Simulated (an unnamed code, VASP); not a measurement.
# C: VASP beside the unnamed code

```
C
1.0
    -2.12942   -1.22943    0.00886
     1.39503    0.00000   -3.63240
     5.10334   -8.81093    2.39649
C
10
Direct
  0.82220 0.14441 0.06667
  0.38887 0.27774 0.26667
  0.95554 0.41107 0.46667
  0.52220 0.54441 0.66667
  0.08887 0.67774 0.86667
  0.61113 0.72226 0.93333
  0.34446 0.18893 0.13333
  0.91113 0.32226 0.33333
  0.47780 0.45559 0.53333
  0.04446 0.58893 0.73333
```

Alike in both runs: task single point; functional PBEsol; k mesh 11 × 7 × 3; occupations gaussian, width 0.05 eV; no spin polarisation.

|  | VASP | unnamed code |
| --- | --- | --- |
| version | VASP 6.6.1 | unnamed code |
| potentials or method | VASP PAW PBE potentials, release 64 (C) | scalar-relativistic, plane waves, PAW |
| plane-wave cutoff (eV) | 520 | 420 |
| valence electrons in the cell | 40 | 40 |

```csv
,VASP,unnamed code,unnamed code less VASP
gap on the k mesh at the Fermi level (eV),none,none,-
pressure (GPa),-4.2,-4.8,-0.60
"traceless stress, the component that is largest in VASP (GPa)",-6.05,-6.05,-0.006
rms of the force components (eV/Å),1.223,1.218,-0.0048
```

VASP's potentials were made for PBE, not for PBEsol. Atom by atom the forces differ by 0.014 eV/Å (rms over components). A gap of «none» marks a metal or a gap that the smearing closes. With one functional, cell and mesh, what is left measures potentials, basis and numerics.

Time and hardware:

- unnamed code: 10 s of wall time on 2 threads of an AMD EPYC 7R43 (Zen 3), started by `dft run input.yaml --threads 2 --pin off --max-ram 5120MiB --backend cpu --events-out ev --progress --plain --runs-dir out`.

Each time is that of a single run on a shared host, so it is rough. A run may also have computed things that aren't shown. The unnamed code was a development build.
